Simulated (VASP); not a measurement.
A run of VASP 6.6.1 is set up as follows.

INCAR

```
SYSTEM = BaTiO3
PREC = Accurate
ENCUT = 1340
EDIFF = 1E-6
ISMEAR = 0
SIGMA = 0.05
LREAL = .False.
LASPH = .True.
NELM = 120
ALGO = Normal
ISIF = 2
LWAVE = .False.
LCHARG = .False.
GGA = PE
NBANDS = 28
GGA_COMPAT = .False.
```

File KPOINTS:

```
regular mesh
0
Gamma
  6 6 6
  0 0 0
```

POSCAR

```
BaTiO3
1.0
    2.7771785703      1.6529946342      2.3563003940
   -2.7771785703      1.6529946342      2.3563003940
    0.0000000000     -3.3059892684      2.3563003940
Ba Ti O
1 1 3
Direct
    0.0049545205      0.0049545205      0.0049545205
    0.5191875227      0.5191875227      0.5191875227
    0.4883938465      0.4883938465      0.9777702638
    0.4883938465      0.9777702638      0.4883938465
    0.9777702638      0.4883938465      0.4883938465
```

Potentials or basis: VASP PAW PBE potentials, release 64 (Ba_sv, Ti_sv, O_h).

Command:

```bash
$ cat potpaw_PBE.64/Ba_sv/POTCAR potpaw_PBE.64/Ti_sv/POTCAR potpaw_PBE.64/O_h/POTCAR > POTCAR
$ mpirun -np 1 vasp_std > vasp.out
```

(1) Estimate the band gap on the k mesh.

(2) Estimate the largest force.

Results:

(1) 2.62 eV (least direct gap 3.06 eV).

(2) 0.442 eV/Å.

Caveat: the cell differs from its parent crystal (strain -0.0300 x Voigt [1, 0, 0, 0, 0, 0]); spin-orbit coupling is left out, which moves the levels of the heavy elements.

The PBE single point behind this (5 atoms in its input) took 8 min of wall time on one MPI rank of Intel Xeon Platinum 8259CL (Skylake/Cascade Lake). The host was shared with other jobs.
